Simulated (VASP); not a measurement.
# NiPdC4N4 (P-43m) in VASP: single point with PBE

Aim: the single point of NiPdC4N4 with PBE.

All numbers are computed with VASP 6.6.1; they aren't measurements. Logs are shortened: lines on timing, memory, paths and dates and some standing lists are left out, and cuts for length are marked.

### Step 1. The cell of the first run

Symmetry: P-43m, No. 215, cubic system. The conventional cell has a = 5.948 Å, b = 5.948 Å, c = 5.948 Å, α = 90.00°, β = 90.00°, γ = 90.00°. Within 2.5 Å of Ni (site symmetry -43m) lie 4 C at 1.90 Å. Pd (site symmetry -43m) has 4 N at 2.08 Å within 2.7 Å. Within 1.6 Å of C (site symmetry 3m) lie 1 N at 1.17 Å. Within 1.6 Å of N (site symmetry 3m) lie 1 C at 1.17 Å.

### Step 2. Single point, PBE, collinear spin, ferromagnetic start

INCAR reads:

```
SYSTEM = NiPdC4N4
PREC     = Accurate       ! precision mode
ENCUT    = 520            ! plane-wave cutoff, eV
EDIFF    = 1E-6           ! SCF threshold, eV
ISMEAR   = 0              ! smearing method
SIGMA    = 0.1            ! smearing width, eV
LREAL    = .False.        ! projectors in reciprocal space
LASPH    = .True.         ! aspherical terms in the spheres
NELM     = 150            ! most SCF steps
ALGO     = Normal         ! electronic algorithm
ISIF     = 2              ! what is computed and relaxed
LWAVE    = .False.        ! write WAVECAR
LCHARG   = .False.        ! write CHGCAR
ISPIN    = 2              ! spin polarisation
MAGMOM   = 1.38 1.19 0 0 0 0 0 0 0 0 ! initial moments
LORBIT   = 11             ! projections on sites
LMAXMIX  = 4              ! l up to which the mixer works
GGA      = PE             ! functional
NBANDS   = 43             ! bands
```

KPOINTS reads:

```
Automatic mesh
0
Gamma
  6 6 6
  0 0 0
```

POSCAR reads:

```
NiPdC4N4
1.0
    5.9475684351      0.0000000000      0.0000000000
    0.0000000000      5.9475684351      0.0000000000
    0.0000000000      0.0000000000      5.9475684351
Ni Pd C N
1 1 4 4
Direct
    0.0000000000      0.0000000000      0.0000000000
    0.5000000000      0.5000000000      0.5000000000
    0.1844962160      0.1844962160      0.1844962160
    0.1844962160      0.8155037840      0.8155037840
    0.8155037840      0.1844962160      0.8155037840
    0.8155037840      0.8155037840      0.1844962160
    0.2984021741      0.2984021741      0.2984021741
    0.2984021741      0.7015978259      0.7015978259
    0.7015978259      0.2984021741      0.7015978259
    0.7015978259      0.7015978259      0.2984021741
```

Potentials or basis: VASP PAW PBE potentials, release 64 (Ni, Pd, C, N).

Command:

```sh
cat potpaw_PBE.64/Ni/POTCAR potpaw_PBE.64/Pd/POTCAR potpaw_PBE.64/C/POTCAR potpaw_PBE.64/N/POTCAR > POTCAR
mpirun -np 1 vasp_std > vasp.out
```

OUTCAR:

```text
SYSTEM = NiPdC4N4
   PREC = Accurate
   ENCUT = 520
   EDIFF = 1E-6
   ISMEAR = 0
   LREAL = .False.
   LASPH = .True.
   NELM = 150
   ISIF = 2
   ISPIN = 2
   LORBIT = 11
   GGA = PE

 ion  position               nearest neighbor table
   1  0.000  0.000  0.000-   3 1.90   4 1.90   5 1.90   6 1.90
   2  0.500  0.500  0.500-   7 2.08   8 2.08   9 2.08  10 2.08
   3  0.184  0.184  0.184-   7 1.17   1 1.90
   4  0.184  0.816  0.816-   8 1.17   1 1.90
   5  0.816  0.184  0.816-   9 1.17   1 1.90
   6  0.816  0.816  0.184-  10 1.17   1 1.90
   7  0.298  0.298  0.298-   3 1.17   2 2.08
   8  0.298  0.702  0.702-   4 1.17   2 2.08
   9  0.702  0.298  0.702-   5 1.17   2 2.08
  10  0.702  0.702  0.298-   6 1.17   2 2.08

  LATTYP: Found a simple cubic cell.
 ALAT       =     5.9475684351

  Lattice vectors:

 A1 = (   5.9475684351,   0.0000000000,   0.0000000000)
 A2 = (   0.0000000000,   5.9475684351,   0.0000000000)
 A3 = (   0.0000000000,   0.0000000000,   5.9475684351)

Analysis of symmetry for initial positions (statically):
=====================================================================
 Subroutine PRICEL returns:
 Original cell was already a primitive cell.

 Routine SETGRP: Setting up the symmetry group for a
 simple cubic supercell.

 Subroutine GETGRP returns: Found 24 space group operations
 (whereof 24 operations were pure point group operations)
 out of a pool of 48 trial point group operations.

The static configuration has the point symmetry T_d .

Analysis of symmetry for dynamics (positions and initial velocities):
=====================================================================
 Subroutine PRICEL returns:
 Original cell was already a primitive cell.

 Routine SETGRP: Setting up the symmetry group for a
 simple cubic supercell.

 Subroutine GETGRP returns: Found 24 space group operations
 (whereof 24 operations were pure point group operations)
 out of a pool of 48 trial point group operations.

The dynamic configuration has the point symmetry T_d .

Analysis of structural, dynamic, and magnetic symmetry:
=====================================================================
 Subroutine PRICEL returns:
 Original cell was already a primitive cell.

 Routine SETGRP: Setting up the symmetry group for a
 simple cubic supercell.

 Subroutine GETGRP returns: Found 24 space group operations
 (whereof 24 operations were pure point group operations)
 out of a pool of 48 trial point group operations.

The overall configuration has the point symmetry T_d .

[... 159 lines left out ...]

 val. band max:       -1.4923130294   @ k =   0.5000   0.3333   0.1667
 cond. band min:      -1.4786165313   @ k =   0.1667   0.0000   0.0000
 fundamental gap:      0.0136964981
 Fermi energy:        -1.4885910282

 spin component 1

 k-point     1 :       0.0000    0.0000    0.0000
  band No.  band energies     occupation
      1     -18.6928      1.00000
      2     -18.5966      1.00000
      3     -18.5966      1.00000
      4     -18.5966      1.00000
      5      -9.1079      1.00000
      6      -8.3006      1.00000
[... 849 lines left out ...]
     39       6.0621      0.00000
     40       6.5414      0.00000
 Fermi energy:        -1.4885910282

 spin component 2

 k-point     1 :       0.0000    0.0000    0.0000
  band No.  band energies     occupation
      1     -18.5977      1.00000
      2     -18.5011      1.00000
      3     -18.5011      1.00000
      4     -18.5011      1.00000
      5      -8.9540      1.00000
      6      -8.1704      1.00000
[... 849 lines left out ...]
     39       6.1212      0.00000
     40       6.5917      0.00000
 [bands above 40 left out]

------------------------ aborting loop because EDIFF is reached ----------------------------------------

  FORCE on cell =-STRESS in cart. coord.  units (eV):
  Direction    XX          YY          ZZ          XY          YZ          ZX
  --------------------------------------------------------------------------------------
  -------------------------------------------------------------------------------------
  Total        0.1426230      0.1426230      0.1426230      0.0000000      0.0000000     -0.0000000
  in kB        1.0861298      1.0861298      1.0861298      0.0000000      0.0000000     -0.0000000
  external PRESSURE =       1.0861298 kB  Pullay stress =       0.0000000 kB

 VOLUME and BASIS-vectors are now :
 -----------------------------------------------------------------------------
  energy-cutoff  :      520.00
  volume of cell :      210.39
      direct lattice vectors                 reciprocal lattice vectors
     5.947568435  0.000000000  0.000000000     0.168135938  0.000000000  0.000000000
     0.000000000  5.947568435  0.000000000     0.000000000  0.168135938  0.000000000
     0.000000000  0.000000000  5.947568435     0.000000000  0.000000000  0.168135938

 POSITION                                       TOTAL-FORCE (eV/Angst)
 -----------------------------------------------------------------------------------
      0.00000      0.00000      0.00000         0.000000     -0.000000     -0.000000
      2.97378      2.97378      2.97378         0.000000     -0.000000     -0.000000
      1.09730      1.09730      1.09730        -0.464999     -0.464999     -0.464999
      1.09730      4.85026      4.85026        -0.464999      0.464999      0.464999
      4.85026      1.09730      4.85026         0.464999     -0.464999      0.464999
      4.85026      4.85026      1.09730         0.464999      0.464999     -0.464999
      1.77477      1.77477      1.77477         0.442237      0.442237      0.442237
      1.77477      4.17280      4.17280         0.442237     -0.442237     -0.442237
      4.17280      1.77477      4.17280        -0.442237      0.442237     -0.442237
      4.17280      4.17280      1.77477        -0.442237     -0.442237      0.442237
 -----------------------------------------------------------------------------------
    total drift:                                0.000000      0.000000      0.000000

  FREE ENERGIE OF THE ION-ELECTRON SYSTEM (eV)
  ---------------------------------------------------
  free  energy   TOTEN  =       -73.1942501718 eV

  energy  without entropy=      -73.1497465897  energy(sigma->0) =      -73.17199838

 total charge

# of ion       s       p       d       tot
------------------------------------------
    1        0.534   0.730   8.176   9.439
    2        0.387   0.556   8.284   9.227
    3        0.967   1.604   0.000   2.571
    4        0.967   1.604   0.000   2.571
    5        0.967   1.604   0.000   2.571
    6        0.967   1.604   0.000   2.571
    7        1.308   2.544   0.000   3.851
    8        1.308   2.544   0.000   3.851
    9        1.308   2.544   0.000   3.851
   10        1.308   2.544   0.000   3.851
--------------------------------------------------
tot         10.018  17.876  16.460  44.354

 magnetization (x)

# of ion       s       p       d       tot
------------------------------------------
    1        0.003   0.103   0.987   1.094
    2        0.001   0.008   0.050   0.059
    3        0.013   0.029   0.000   0.043
    4        0.013   0.029   0.000   0.043
    5        0.013   0.029   0.000   0.043
    6        0.013   0.029   0.000   0.043
    7        0.001   0.048   0.000   0.049
    8        0.001   0.048   0.000   0.049
    9        0.001   0.048   0.000   0.049
   10        0.001   0.048   0.000   0.049
--------------------------------------------------
tot          0.062   0.421   1.037   1.520
```

stdout:

```text
POSCAR found type information on POSCAR NiPdC N
 POSCAR found :  4 types and      10 ions
 scaLAPACK will be used
 LDA part: xc-table for (Slater+PW92), standard interpolation
 POSCAR, INCAR and KPOINTS ok, starting setup
 FFT: planning ... GRIDC
 FFT: planning ... GRID_SOFT
 FFT: planning ... GRID
 WAVECAR not read
 entering main loop
```

It took 11 min on 1 thread of Intel Xeon (Emerald Rapids), shared host; peak memory 0.59 GiB.

What came out:

```
Free energy                                           : -73.1943 eV
Pressure                                              : 0.1 GPa
Largest force                                         : 0.805 eV/Å
Net moment                                            : 1.77 μB per cell
Site moments                                          : Ni +1.09; Pd +0.06; C +0.04; N +0.05 μB
Valence electrons inside the program's atomic spheres : Ni 9.44; Pd 9.23; C 2.57; N 3.85
```

Forces in eV/Å, atoms in the order of the input:
```
Ni   0.000  0.000  0.000
Pd   0.000  0.000  0.000
C   -0.465 -0.465 -0.465
C   -0.465  0.465  0.465
C    0.465 -0.465  0.465
C    0.465  0.465 -0.465
N    0.442  0.442  0.442
N    0.442 -0.442 -0.442
N   -0.442  0.442 -0.442
N   -0.442 -0.442  0.442
```

Caveat: a cell with one magnetic atom can't hold antiferromagnetic order, which such compounds often take.
